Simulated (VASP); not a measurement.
# B3Ru (Pm-3n) in VASP: further runs

B3Ru is run at these levels: PBE; tasks: single point, relaxation of cell and atoms.

All numbers are computed with VASP 6.6.1; they aren't measurements. Logs are shortened: lines on timing, memory, paths and dates and some standing lists are left out, and cuts for length are marked.

**1. The cell of the first run**

The structure is cubic, space group Pm-3n (No. 223). The conventional cell has a = 4.064 Å, b = 4.064 Å, c = 4.064 Å, α = 90.00°, β = 90.00°, γ = 90.00°. Within 2.7 Å of B (site symmetry -4m2) lie 10 B at 2.03 to 2.49 Å and 4 Ru at 2.27 Å. Within 3.0 Å of Ru (site symmetry m-3) lie 12 B at 2.27 Å.

**2. Single point, PBE**

Contents of INCAR:

```
PREC = Accurate
ENCUT = 500
EDIFF = 1E-6
ISMEAR = 0
SIGMA = 0.1
LREAL = F
LASPH = T
NELM = 120
ALGO = Normal
ISIF = 2
LWAVE = F
LCHARG = F
GGA = PE
NBANDS = 33
GGA_COMPAT = F
```

Contents of KPOINTS:

```
Automatic mesh
0
Gamma
  4 4 4
```

Contents of POSCAR:

```
B3Ru
1.0
    4.0643475903      0.0000000000      0.0000000000
    0.0000000000      4.0643475903      0.0000000000
    0.0000000000      0.0000000000      4.0643475903
B Ru
6 2
Direct
    0.0000000000      0.5000000000      0.2500000000
    0.0000000000      0.5000000000      0.7500000000
    0.2500000000      0.0000000000      0.5000000000
    0.7500000000      0.0000000000      0.5000000000
    0.5000000000      0.7500000000      0.0000000000
    0.5000000000      0.2500000000      0.0000000000
    0.0000000000      0.0000000000      0.0000000000
    0.5000000000      0.5000000000      0.5000000000
```

Potentials or basis: VASP PAW PBE potentials, release 64 (B, Ru_pv).

Command:

```console
cat potpaw_PBE.64/B/POTCAR potpaw_PBE.64/Ru_pv/POTCAR > POTCAR
mpirun -np 1 vasp_std > vasp.out
```

OUTCAR:

```text
PREC = Accurate
   ENCUT = 500
   EDIFF = 1E-6
   ISMEAR = 0
   LREAL = F
   LASPH = T
   NELM = 120
   ISIF = 2
   GGA = PE

 ion  position               nearest neighbor table
   1  0.000  0.500  0.250-   2 2.03   2 2.03   8 2.27   7 2.27   7 2.27   8 2.27
   2  0.000  0.500  0.750-   1 2.03   1 2.03   8 2.27   7 2.27   7 2.27   8 2.27
   3  0.250  0.000  0.500-   4 2.03   4 2.03   8 2.27   7 2.27   8 2.27   7 2.27
   4  0.750  0.000  0.500-   3 2.03   3 2.03   8 2.27   7 2.27   8 2.27   7 2.27
   5  0.500  0.750  0.000-   6 2.03   6 2.03   8 2.27   8 2.27   7 2.27   7 2.27
   6  0.500  0.250  0.000-   5 2.03   5 2.03   8 2.27   8 2.27   7 2.27   7 2.27
   7  0.000  0.000  0.000-   1 2.27   2 2.27   3 2.27   4 2.27   5 2.27   6 2.27   3 2.27   4 2.27
                             1 2.27   2 2.27   5 2.27   6 2.27
   8  0.500  0.500  0.500-   1 2.27   2 2.27   3 2.27   4 2.27   5 2.27   6 2.27   5 2.27   6 2.27
                             3 2.27   4 2.27   1 2.27   2 2.27

  LATTYP: Found a simple cubic cell.
 ALAT       =     4.0643475903

  Lattice vectors:

 A1 = (   4.0643475903,   0.0000000000,   0.0000000000)
 A2 = (   0.0000000000,   4.0643475903,   0.0000000000)
 A3 = (   0.0000000000,   0.0000000000,   4.0643475903)

Analysis of symmetry for initial positions (statically):
=====================================================================
 Subroutine PRICEL returns:
 Original cell was already a primitive cell.

 Routine SETGRP: Setting up the symmetry group for a
 simple cubic supercell.

 Subroutine GETGRP returns: Found 48 space group operations
 (whereof 24 operations were pure point group operations)
 out of a pool of 48 trial point group operations.

The static configuration has the point symmetry T_h .
 The point group associated with its full space group is O_h .

Analysis of symmetry for dynamics (positions and initial velocities):
=====================================================================
 Subroutine PRICEL returns:
 Original cell was already a primitive cell.

 Routine SETGRP: Setting up the symmetry group for a
 simple cubic supercell.

 Subroutine GETGRP returns: Found 48 space group operations
 (whereof 24 operations were pure point group operations)
 out of a pool of 48 trial point group operations.

The dynamic configuration has the point symmetry T_h .
 The point group associated with its full space group is O_h .

 Subroutine INISYM returns: Found 48 space group operations
[... 98 lines left out ...]
   IBRION =     -1    ionic relax: 0-MD 1-quasi-New 2-CG
   NFREE  =      0    steps in history (QN), initial steepest desc. (CG)
   ISIF   =      2    stress and relaxation
   ISYM   =      2    0-nonsym 1-usesym 2-fastsym
   POTIM  = 0.5000    time-step for ionic-motion
   TEBEG  =    0.0;   TEEND  =   0.0 temperature during run
   PSTRESS=    0.0 pullay stress
   NELECT =      46.0000    total number of electrons
   NUPDOWN=      -1.0000    fix difference up-down
   EMIN   =  10.00;   EMAX   =-10.00  energy-range for DOS
   EFERMI =   0.00;   METHOD = LEGACY
   ISMEAR =     0;   SIGMA  =   0.10  broadening in eV -4-tet -1-fermi 0-gaus
   EFERMI_NEDOS =   21; number of points for ismear=-14 and -15
   IALGO  =     38    algorithm
   IMIX   =      4    mixing-type and parameters
     AMIX     =   0.40;   BMIX     =  1.00
     AMIX_MAG =   1.60;   BMIX_MAG =  1.00
  volume/ion in A,a.u.               =       8.39        56.63
  Fermi-wavevector in a.u.,A,eV,Ry     =   1.443233  2.727316 28.339887  2.082923
  Thomas-Fermi vector in A             =   2.561664
   LORBIT       =      0    0 simple, 1 ext, 2 COOP (PROOUT), +10 PAW based schemes
   GGA     = PE    functional components
   LHFCALC =     F    Hartree Fock is set to
   AEXX    =    0.0000 exact exchange contribution
   IVDW    =     0    specifies the selected vdW correction
   LEPSILON=     F    determine dielectric tensor
   LRPA    =     F    only Hartree local field effects (RPA)
 non-spin polarized calculation
 Gauss-broadening in eV      SIGMA  =   0.10
  energy-cutoff  :      500.00
  volume of cell :       67.14
 maximum number of plane-waves:      1743
 NGX is ok and might be reduce to    30

 number of electron      46.0000018 magnetization

 Free energy of the ion-electron system (eV)
  ---------------------------------------------------
  ext. energy  EPLUGINS =         0.00000000
  ---------------------------------------------------
  free energy    TOTEN  =       -54.80873553 eV

  energy without entropy =      -54.79028473  energy(sigma->0) =      -54.79951013

 E-fermi :   9.6765     XC(G=0): -13.1263

 val. band max:        9.6486376753   @ k =   0.2500   0.2500   0.0000
 cond. band min:       9.7212849165   @ k =   0.5000   0.2500   0.0000
 fundamental gap:      0.0726472412
 Fermi energy:         9.6765207435

 k-point     1 :       0.0000    0.0000    0.0000
  band No.  band energies     occupation
      1     -32.8902      2.00000
      2     -32.8902      2.00000
      3     -32.8902      2.00000
      4     -32.8427      2.00000
      5     -32.8427      2.00000
      6     -32.8427      2.00000
[... 349 lines left out ...]
     32      16.8545      0.00000
     33      16.8545      0.00000

------------------------ aborting loop because EDIFF is reached ----------------------------------------

  FORCE on cell =-STRESS in cart. coord.  units (eV):
  Direction    XX          YY          ZZ          XY          YZ          ZX
  --------------------------------------------------------------------------------------
  -------------------------------------------------------------------------------------
  Total       -2.4765857     -2.4765857     -2.4765857     -0.0000000      0.0000000      0.0000000
  in kB      -59.1005364    -59.1005364    -59.1005364     -0.0000000      0.0000000      0.0000000
  external PRESSURE =     -59.1005364 kB  Pullay stress =       0.0000000 kB

 VOLUME and BASIS-vectors are now :
 -----------------------------------------------------------------------------
  energy-cutoff  :      500.00
  volume of cell :       67.14
      direct lattice vectors                 reciprocal lattice vectors
     4.064347590  0.000000000  0.000000000     0.246041948  0.000000000  0.000000000
     0.000000000  4.064347590  0.000000000     0.000000000  0.246041948  0.000000000
     0.000000000  0.000000000  4.064347590     0.000000000  0.000000000  0.246041948

 POSITION                                       TOTAL-FORCE (eV/Angst)
 -----------------------------------------------------------------------------------
      0.00000      2.03217      1.01609         0.000000     -0.000000     -0.000000
      0.00000      2.03217      3.04826        -0.000000     -0.000000      0.000000
      1.01609      0.00000      2.03217         0.000000     -0.000000     -0.000000
      3.04826      0.00000      2.03217        -0.000000      0.000000      0.000000
      2.03217      3.04826      0.00000        -0.000000      0.000000     -0.000000
      2.03217      1.01609      0.00000        -0.000000     -0.000000      0.000000
      0.00000      0.00000      0.00000         0.000000     -0.000000      0.000000
      2.03217      2.03217      2.03217         0.000000     -0.000000      0.000000
 -----------------------------------------------------------------------------------
    total drift:                                0.000000      0.000000      0.000000

  FREE ENERGIE OF THE ION-ELECTRON SYSTEM (eV)
  ---------------------------------------------------
  free  energy   TOTEN  =       -54.8087355281 eV

  energy  without entropy=      -54.7902847281  energy(sigma->0) =      -54.79951013
```

stdout:

```text
POSCAR found type information on POSCAR B Ru
 POSCAR found :  2 types and       8 ions
 scaLAPACK will be used
 LDA part: xc-table for (Slater+PW92), standard interpolation
 POSCAR, INCAR and KPOINTS ok, starting setup
 FFT: planning ... GRIDC
 FFT: planning ... GRID_SOFT
 FFT: planning ... GRID
 WAVECAR not read
 entering main loop
```

Run time: 26 s. Hardware: 1 thread of Intel Xeon 8481C, shared host; peak memory 0.17 GiB.

What came out:

```yaml
Free_energy: -54.8087 eV
Pressure: -5.9 GPa
Band_gap_on_the_k_mesh: zero (bands 23 and 24 overlap by 3.24 eV)
```

Caveat: the k points lie up to 0.39 Å⁻¹ apart, too coarse for converged energies and pressures of a metal.

**3. Single point, PBE**

This run uses another cell than the first one, of 8.23 Å³/atom.

Contents of INCAR:

```
PREC = Accurate
ENCUT = 500
EDIFF = 1E-6
ISMEAR = 0
SIGMA = 0.1
LREAL = False
LASPH = True
NELM = 120
ALGO = Normal
ISIF = 2
LWAVE = False
LCHARG = False
GGA = PE
NBANDS = 33
GGA_COMPAT = False
```

KPOINTS is that of step 2.

Changes to POSCAR since step 2:

```diff
@@ -2,5 +2,5 @@
 1.0
-    4.0643475903      0.0000000000      0.0000000000
-    0.0000000000      4.0643475903      0.0000000000
-    0.0000000000      0.0000000000      4.0643475903
+    4.0377390387      0.0000000000      0.0000000000
+    0.0000000000      4.0377390387      0.0000000000
+    0.0000000000      0.0000000000      4.0377390387
 B Ru
```

Potentials or basis: VASP PAW PBE potentials, release 64 (B, Ru_pv).

Command:

```console
cat potpaw_PBE.64/B/POTCAR potpaw_PBE.64/Ru_pv/POTCAR > POTCAR
mpirun -np 1 vasp_std > vasp.out
```

Wall time 26 s (1 thread of Intel Xeon (Emerald Rapids), shared host); peak memory 0.17 GiB.

The run converged. Its results:

- Free energy: -54.8335 eV
- Pressure: -0.2 GPa
- Band gap on the k mesh: zero (bands 23 and 24 overlap by 3.32 eV)

Levels at points of the mesh, in eV from the Fermi level:
| k point | band 20 | band 21 | band 22 | band 23 | band 24 | band 25 | band 26 | band 27 |
| --- | --- | --- | --- | --- | --- | --- | --- | --- |
| (0.00, 0.00, 0.00) | -1.97 | -1.97 | 1.21 | 1.21 | 1.21 | 3.01 | 3.01 | 3.58 |
| (0.50, 0.00, 0.00) | -2.85 | 0.65 | 0.65 | 1.00 | 1.00 | 3.08 | 3.08 | 4.45 |
| (0.50, 0.50, 0.00) | -1.41 | -1.35 | -1.05 | -0.98 | -0.98 | 3.20 | 4.35 | 4.90 |
| (0.50, 0.50, 0.50) | -1.07 | -1.07 | -1.07 | -1.07 | -1.07 | 4.51 | 4.51 | 4.51 |

Caveat: the k points lie up to 0.39 Å⁻¹ apart, too coarse for converged energies and pressures of a metal.

**4. Relaxation of cell and atoms, PBE**

Contents of INCAR:

```
PREC     = Accurate       # precision mode
ENCUT    = 500            # plane-wave cutoff, eV
EDIFF    = 1E-7           # SCF threshold, eV
ISMEAR   = 0              # smearing method
SIGMA    = 0.1            # smearing width, eV
LREAL    = F              # projectors in reciprocal space
LASPH    = T              # aspherical terms in the spheres
NELM     = 120            # most SCF steps
ALGO     = Normal         # electronic algorithm
ISIF     = 3              # what is computed and relaxed
LWAVE    = F              # write WAVECAR
LCHARG   = F              # write CHGCAR
GGA      = PE             # functional
IBRION   = 2              # ionic algorithm
NSW      = 90             # ionic steps
EDIFFG   = -0.04          # ionic threshold
GGA_COMPAT= F            
NELMIN   = 4
```

KPOINTS is that of step 3.

Changes to POSCAR since step 3:

```diff
@@ -2,5 +2,5 @@
 1.0
-    4.0377390387      0.0000000000      0.0000000000
-    0.0000000000      4.0377390387      0.0000000000
-    0.0000000000      0.0000000000      4.0377390387
+    4.0643475903      0.0000000000      0.0000000000
+    0.0000000000      4.0643475903      0.0000000000
+    0.0000000000      0.0000000000      4.0643475903
 B Ru
```

Command:

```console
cat potpaw_PBE.64/B/POTCAR potpaw_PBE.64/Ru_pv/POTCAR > POTCAR
mpirun -np 1 vasp_std > vasp.out
```

Wall time 1.9 min (1 thread of Intel Xeon 8481C, shared host); peak memory 0.17 GiB.

The run converged. Its results:

- Free energy: -54.8342 eV
- Relaxed volume: 8.22 Å³/atom
- Relaxed cell: a = 4.037 Å, b = 4.037 Å, c = 4.037 Å, α = 90.00°, β = 90.00°, γ = 90.00°
- Space group after relaxing (to 0.1 Å): Pm-3n (No. 223)
- Energy gained by relaxing: 3.2 meV/atom
- Ionic steps: 3
- Pressure after relaxing: 0.0 GPa
- Band gap on the k mesh: zero (bands 23 and 24 overlap by 3.32 eV)

Step by step:
| step | energy change (eV) | largest force (eV/Å) | pressure (GPa) | volume (Å³) |
| --- | --- | --- | --- | --- |
| 1 | 0.0000 | 0.0000 | -5.92 | 67.14 |
| 2 | 0.0139 | 0.0000 | 7.97 | 64.17 |
| 3 | -0.0254 | 0.0000 | -0.03 | 65.79 |

Final structure:
```
B Ru
1.0
     4.03704    0.00000    0.00000
     0.00000    4.03704    0.00000
     0.00000    0.00000    4.03704
B Ru
6 2
Cartesian
  0.0000 2.0185 1.0093
  0.0000 2.0185 3.0278
  1.0093 0.0000 2.0185
  3.0278 0.0000 2.0185
  2.0185 3.0278 0.0000
  2.0185 1.0093 0.0000
  0.0000 0.0000 0.0000
  2.0185 2.0185 2.0185
```

Levels at points of the mesh, in eV from the Fermi level:
```tsv
k point	band 19	band 20	band 21	band 22	band 23	band 24	band 25	band 26	band 27	band 28
(0.00, 0.00, 0.00)	-1.97	-1.97	-1.97	1.21	1.21	1.21	3.02	3.02	3.58	3.58
(0.50, 0.00, 0.00)	-2.85	-2.85	0.65	0.65	1.00	1.00	3.08	3.08	4.45	4.45
(0.50, 0.50, 0.00)	-1.42	-1.42	-1.36	-1.05	-0.98	-0.98	3.20	4.35	4.90	4.93
(0.50, 0.50, 0.50)	-1.07	-1.07	-1.07	-1.07	-1.07	-1.07	4.51	4.51	4.51	4.51
```

Caveat: the k points lie up to 0.39 Å⁻¹ apart in the final cell, too coarse for converged energies and pressures of a metal.

**5. Summary**

| task | cell | gap on the mesh (eV) | pressure (GPa) |
| --- | --- | --- | --- |
| single point | a = 4.064 Å, 8 atoms | none | -5.9 |
| single point | a = 4.038 Å, 8 atoms | none | -0.2 |
| relaxation of cell and atoms | relaxed from a = 4.064 Å, 8 atoms | none | 0.0 |

Alike in all rows: level PBE; potentials or basis VASP PAW PBE potentials, release 64 (B, Ru_pv); no spin polarisation; k mesh 4 × 4 × 4; cutoff (eV) 500; smearing gaussian 0.1 eV.

Caveats: all runs use coarse meshes.

Absolute energies hang on the potentials; compare differences alone.

The gap in the log of VASP goes by the Fermi energy; the results here count the filled bands.